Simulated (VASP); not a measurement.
# Mg2ZnTe3 (I4/mmm) in VASP: single point with PBE

Aim: the single point of Mg2ZnTe3 with PBE.

Program: VASP 6.6.1. These are calculated values, not measurements. Logs are shortened: lines on timing, memory, paths and dates and some standing lists are left out, and cuts for length are marked.

## (1) The cell of the first run

The structure is tetragonal, space group I4/mmm (No. 139). Conventional cell: a = 4.156 Å, b = 4.156 Å, c = 17.687 Å, α = 90.00°, β = 90.00°, γ = 90.00°. Mg (site symmetry 4mm) has 6 Te at 2.94 to 3.01 Å within 3.9 Å. Within 3.8 Å of Te (site symmetry 4mm) lie 1 Zn at 2.90 Å and 5 Mg at 2.94 to 3.01 Å. Within 3.9 Å of Te (site symmetry 4/mmm) lie 2 Mg at 2.94 Å and 4 Zn at 2.94 Å. Within 3.8 Å of Zn (site symmetry 4/mmm) lie 6 Te at 2.90 to 2.94 Å.

## (2) Single point, PBE, non-collinear spin, zero start, spin-orbit coupling

INCAR

```
SYSTEM = Mg2ZnTe3
PREC = Accurate
ENCUT = 520
EDIFF = 1E-7
ISMEAR = -1
SIGMA = 0.02
LREAL = .FALSE.
LASPH = .TRUE.
NELM = 150
ALGO = Normal
ISIF = 2
LWAVE = .FALSE.
LCHARG = .FALSE.
MAGMOM = 0 0 0 0 0 0 0 0 0 0 0 0 0 0 0 0 0 0
LORBIT = 11
LSORBIT = .TRUE.
GGA_COMPAT = .FALSE.
LORBMOM = .TRUE.
GGA = PE
NBANDS = 50
KPAR = 4
```

KPOINTS

```
regular mesh
0
G
  8 8 8
  0 0 0
```

POSCAR

```
Mg2ZnTe3
1.0
   -2.0781486586      2.0781486586      8.8435332208
    2.0781486586     -2.0781486586      8.8435332208
    2.0781486586      2.0781486586     -8.8435332208
Mg Te Zn
2 3 1
Direct
    0.8338929369      0.8338929369      0.0000000000
    0.1661070631      0.1661070631      0.0000000000
    0.6637362812      0.6637362812      0.0000000000
    0.0000000000      0.0000000000      0.0000000000
    0.3362637188      0.3362637188      0.0000000000
    0.5000000000      0.5000000000      0.0000000000
```

Potentials or basis: VASP PAW PBE potentials, release 64 (Mg, Te, Zn).

Run with:

```sh
cat potpaw_PBE.64/Mg/POTCAR potpaw_PBE.64/Te/POTCAR potpaw_PBE.64/Zn/POTCAR > POTCAR
mpirun -np 4 vasp_ncl > vasp.out
```

OUTCAR:

```text
SYSTEM = Mg2ZnTe3
   PREC = Accurate
   ENCUT = 520
   EDIFF = 1E-7
   ISMEAR = -1
   LREAL = .FALSE.
   LASPH = .TRUE.
   NELM = 150
   ISIF = 2
   LORBIT = 11
   LSORBIT = .TRUE.
   GGA = PE

 ion  position               nearest neighbor table
   1  0.834  0.834  0.000-   4 2.94   5 2.94   5 2.94   5 2.94   5 2.94   3 3.01
   2  0.166  0.166  0.000-   4 2.94   3 2.94   3 2.94   3 2.94   3 2.94   5 3.01
   3  0.664  0.664  0.000-   6 2.90   2 2.94   2 2.94   2 2.94   2 2.94   1 3.01
   4  0.000  0.000  0.000-   1 2.94   2 2.94   6 2.94   6 2.94   6 2.94   6 2.94
   5  0.336  0.336  0.000-   6 2.90   1 2.94   1 2.94   1 2.94   1 2.94   2 3.01
   6  0.500  0.500  0.000-   3 2.90   5 2.90   4 2.94   4 2.94   4 2.94   4 2.94

  LATTYP: Found a body centered tetragonal cell.
 ALAT       =     4.1562973172
 C/A-ratio  =     4.2554863360

  Lattice vectors:

 A1 = (  -2.0781486586,   2.0781486586,   8.8435332208)
 A2 = (   2.0781486586,  -2.0781486586,   8.8435332208)
 A3 = (   2.0781486586,   2.0781486586,  -8.8435332208)

Analysis of symmetry for initial positions (statically):
=====================================================================
 Subroutine PRICEL returns:
 Original cell was already a primitive cell.

 Routine SETGRP: Setting up the symmetry group for a
 body centered tetragonal supercell.

 Subroutine GETGRP returns: Found 16 space group operations
 (whereof 16 operations were pure point group operations)
 out of a pool of 16 trial point group operations.

The static configuration has the point symmetry D_4h.

Analysis of symmetry for dynamics (positions and initial velocities):
=====================================================================
 Subroutine PRICEL returns:
 Original cell was already a primitive cell.

 Routine SETGRP: Setting up the symmetry group for a
 body centered tetragonal supercell.

 Subroutine GETGRP returns: Found 16 space group operations
 (whereof 16 operations were pure point group operations)
 out of a pool of 16 trial point group operations.

The dynamic configuration has the point symmetry D_4h.

Analysis of structural, dynamic, and magnetic symmetry:
=====================================================================
 Subroutine PRICEL returns:
 Original cell was already a primitive cell.

 Routine SETGRP: Setting up the symmetry group for a
 body centered tetragonal supercell.

 Subroutine GETGRP returns: Found 16 space group operations
 (whereof 16 operations were pure point group operations)
 out of a pool of 16 trial point group operations.

The overall configuration has the point symmetry D_4h.

 Subroutine INISYM returns: Found 16 space group operations
 (whereof 16 operations are pure point group operations),
 and found     1 'primitive' translations

----------------------------------------------------------------------------------------

                                     Primitive cell

  volume of cell :     152.7703

  direct lattice vectors                    reciprocal lattice vectors
    -2.078148659  2.078148659  8.843533221     0.000000000  0.240598765  0.056538488
     2.078148659 -2.078148659  8.843533221     0.240598765  0.000000000  0.056538488
     2.078148659  2.078148659 -8.843533221     0.240598765  0.240598765  0.000000000

  length of vectors
     9.319092419  9.319092419  9.319092419     0.247152516  0.247152516  0.340258036

  position of ions in fractional coordinates (direct lattice)
     0.833892937  0.833892937  0.000000000
     0.166107063  0.166107063  0.000000000
     0.663736281  0.663736281  0.000000000
     0.000000000  0.000000000  0.000000000
     0.336263719  0.336263719  0.000000000
     0.500000000  0.500000000  0.000000000

  ion indices of the primitive-cell ions
   primitive index   ion index
                 1           1
                 2           2
                 3           3
                 4           4
                 5           5
                 6           6

[... 134 lines left out ...]
      4      -5.9839      1.00000
      5      -5.9279      1.00000
      6      -5.9279      1.00000
[... 1165 lines left out ...]
     45       9.7306      0.00000
     46       9.7306      0.00000

 [... further k-points ...]

 [bands above 46 left out]

------------------------ aborting loop because EDIFF is reached ----------------------------------------

  FORCE on cell =-STRESS in cart. coord.  units (eV):
  Direction    XX          YY          ZZ          XY          YZ          ZX
  --------------------------------------------------------------------------------------
  -------------------------------------------------------------------------------------
  Total        0.8677818      0.8677818      0.9574282      0.0000000      0.0000000     -0.0000000
  in kB        9.1008527      9.1008527     10.0410187      0.0000000      0.0000000     -0.0000000
  external PRESSURE =       9.4142414 kB  Pullay stress =       0.0000000 kB

 VOLUME and BASIS-vectors are now :
 -----------------------------------------------------------------------------
  energy-cutoff  :      520.00
  volume of cell :      152.77
      direct lattice vectors                 reciprocal lattice vectors
    -2.078148659  2.078148659  8.843533221     0.000000000  0.240598765  0.056538488
     2.078148659 -2.078148659  8.843533221     0.240598765  0.000000000  0.056538488
     2.078148659  2.078148659 -8.843533221     0.240598765  0.240598765  0.000000000

 POSITION                                       TOTAL-FORCE (eV/Angst)
 -----------------------------------------------------------------------------------
      0.00000      0.00000     14.74912        -0.000000     -0.000000     -0.037911
      0.00000      0.00000      2.93795         0.000000      0.000000      0.037911
      0.00000      0.00000     11.73955         0.000000      0.000000      0.086441
      0.00000      0.00000      0.00000        -0.000000     -0.000000     -0.000000
      0.00000      0.00000      5.94752         0.000000      0.000000     -0.086441
      0.00000      0.00000      8.84353        -0.000000     -0.000000      0.000000
 -----------------------------------------------------------------------------------
    total drift:                               -0.000000      0.000000      0.000000

  FREE ENERGIE OF THE ION-ELECTRON SYSTEM (eV)
  ---------------------------------------------------
  free  energy   TOTEN  =       -17.2833996679 eV

  energy  without entropy=      -17.2795276597  energy(sigma->0) =      -17.28146366

 orbital moment (x)

 # of ion     p       d       tot
 ----------------------------------------
  1         0.000   0.000   0.000
  2         0.000   0.000   0.000
  3        -0.000   0.000  -0.000
  4        -0.000  -0.000  -0.000
  5        -0.000   0.000  -0.000
  6         0.000   0.000   0.000
 ----------------------------------------
           -0.000   0.000  -0.000

 orbital moment (y)

 # of ion     p       d       tot
 ----------------------------------------
  1         0.000   0.000   0.000
  2         0.000   0.000   0.000
  3        -0.000  -0.000  -0.000
  4        -0.000  -0.000  -0.000
  5        -0.000  -0.000  -0.000
  6         0.000  -0.000  -0.000
 ----------------------------------------
           -0.000   0.000  -0.000

 orbital moment (z)

 # of ion     p       d       tot
 ----------------------------------------
  1         0.000   0.000   0.000
  2         0.000   0.000   0.000
  3         0.000   0.000   0.000
  4         0.000   0.000   0.000
  5         0.000  -0.000  -0.000
  6         0.000   0.000   0.000
 ----------------------------------------
            0.000   0.000   0.000

 Spin-Orbit-Coupling matrix elements

 Ion:    1  E_soc:     -0.0001077
 l=   1
     0.0000000    -0.0000182    -0.0000172
    -0.0000182     0.0000000    -0.0000182
    -0.0000172    -0.0000182     0.0000000
 l=   2
     0.0000000    -0.0000000     0.0000000    -0.0000000    -0.0000002
    -0.0000000     0.0000000    -0.0000001     0.0000000     0.0000000
     0.0000000    -0.0000001     0.0000000    -0.0000001     0.0000000
    -0.0000000     0.0000000    -0.0000001     0.0000000     0.0000000
    -0.0000002     0.0000000     0.0000000     0.0000000     0.0000000
 l=   3
     0.0000000     0.0000000     0.0000000     0.0000000     0.0000000     0.0000000     0.0000000
     0.0000000     0.0000000     0.0000000     0.0000000     0.0000000     0.0000000     0.0000000
     0.0000000     0.0000000     0.0000000     0.0000000     0.0000000     0.0000000     0.0000000
     0.0000000     0.0000000     0.0000000     0.0000000     0.0000000     0.0000000     0.0000000
[... 89 lines left out ...]
 l=   2
     0.0000000    -0.0001845     0.0000000    -0.0001845    -0.0006916
    -0.0001845     0.0000000    -0.0005544    -0.0001900    -0.0001941
     0.0000000    -0.0005544     0.0000000    -0.0005544     0.0000000
    -0.0001845    -0.0001900    -0.0005544     0.0000000    -0.0001941
    -0.0006916    -0.0001941     0.0000000    -0.0001941     0.0000000
 l=   3
     0.0000000     0.0000000     0.0000000     0.0000000     0.0000000     0.0000000     0.0000000
     0.0000000     0.0000000     0.0000000     0.0000000     0.0000000     0.0000000     0.0000000
     0.0000000     0.0000000     0.0000000     0.0000000     0.0000000     0.0000000     0.0000000
     0.0000000     0.0000000     0.0000000     0.0000000     0.0000000     0.0000000     0.0000000
     0.0000000     0.0000000     0.0000000     0.0000000     0.0000000     0.0000000     0.0000000
     0.0000000     0.0000000     0.0000000     0.0000000     0.0000000     0.0000000     0.0000000
     0.0000000     0.0000000     0.0000000     0.0000000     0.0000000     0.0000000     0.0000000

 total charge

# of ion       s       p       d       tot
------------------------------------------
    1        0.155   0.114   0.026   0.295
    2        0.155   0.114   0.026   0.295
    3        1.352   2.109   0.018   3.479
    4        1.365   2.035   0.022   3.422
    5        1.352   2.109   0.018   3.479
    6        0.518   0.290   9.769  10.578
--------------------------------------------------
tot          4.897   6.772   9.879  21.547

 magnetization (x)

# of ion       s       p       d       tot
------------------------------------------
    1        0.000   0.000  -0.000   0.000
    2        0.000   0.000   0.000   0.000
    3        0.000   0.000   0.000   0.000
    4       -0.000   0.000  -0.000  -0.000
    5        0.000   0.000   0.000   0.000
    6       -0.000   0.000   0.000  -0.000
--------------------------------------------------
tot         -0.000   0.000  -0.000   0.000

 magnetization (y)

# of ion       s       p       d       tot
------------------------------------------
    1        0.000  -0.000   0.000  -0.000
    2        0.000  -0.000   0.000  -0.000
    3        0.000   0.000   0.000   0.000
    4        0.000  -0.000   0.000  -0.000
    5        0.000   0.000   0.000   0.000
    6        0.000  -0.000   0.000   0.000
--------------------------------------------------
tot          0.000  -0.000   0.000  -0.000

 magnetization (z)

# of ion       s       p       d       tot
------------------------------------------
    1        0.000   0.000   0.000   0.000
    2        0.000   0.000   0.000   0.000
    3        0.000   0.000   0.000   0.000
    4        0.000  -0.000  -0.000  -0.000
    5        0.000   0.000   0.000   0.000
    6        0.000   0.000   0.000   0.000
--------------------------------------------------
tot          0.000  -0.000  -0.000  -0.000
```

Wall time 29 min (4 MPI ranks of Intel Xeon Platinum 8259CL at 2.50GHz (Skylake/Cascade Lake), shared host); peak memory 2.3 GiB.

What came out:

| Quantity | Value |
| --- | --- |
| Free energy | -17.2834 eV |
| Pressure | 0.9 GPa |
| Largest force | 0.086 eV/Å |
| Net moment | 0.00 μB per cell |
| Valence electrons inside the program's atomic spheres | Mg 0.29; Te 3.48, 3.42 (each value once); Zn 10.58 |

Forces on the atoms (eV/Å):
```
Mg   0.000  0.000 -0.038
Mg   0.000  0.000  0.038
Te   0.000  0.000  0.086
Te   0.000  0.000  0.000
Te   0.000  0.000 -0.086
Zn   0.000  0.000  0.000
```

Moments on the atoms (μB; x, y, z):
```
Mg  0.00 0.00 0.00
Mg  0.00 0.00 0.00
Te  0.00 0.00 0.00
Te  0.00 0.00 0.00
Te  0.00 0.00 0.00
Zn  0.00 0.00 0.00
```
